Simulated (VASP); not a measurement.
Here is a VASP 6.6.1 calculation.

Contents of INCAR:

```
PREC = Accurate
ENCUT = 500
EDIFF = 1E-6
ISMEAR = 0
SIGMA = 0.1
LREAL = F
LASPH = T
NELM = 120
ALGO = Normal
ISIF = 2
LWAVE = F
LCHARG = T
LELF = T
LVHAR = T
NBANDS = 16
GGA_COMPAT = F
```

Contents of KPOINTS:

```
Automatic mesh
0
Gamma
  12 12 12
```

The input POSCAR:

```
InAs
1.0
    0.0000000000      3.0130177026      3.0130177026
    3.0130177026      0.0000000000      3.0130177026
    3.0130177026      3.0130177026      0.0000000000
In As
1 1
Direct
    0.0000000000      0.0000000000      0.0000000000
    0.2500000000      0.2500000000      0.2500000000
```

Potentials or basis: VASP PAW LDA potentials, release 64 (In_d, As).

Launch:

```sh
$ cat potpaw_LDA.64/In_d/POTCAR potpaw_LDA.64/As/POTCAR > POTCAR
$ mpirun -np 1 vasp_std > vasp.out
```

(1) Predict the pressure.

(2) Predict the band gap on the k mesh.

## Answers

(1) 0.1 GPa.

(2) zero (filled and empty bands touch).

Caveat: semilocal functionals underestimate gaps, and a narrow one can read as zero; spin-orbit coupling is left out, which moves the levels of the heavy elements.

Timing: the LDA single point behind this (2 atoms in its input) took 34 s of wall time on one MPI rank of Intel Xeon 8481C. The host was shared with other jobs, which can slow a run.
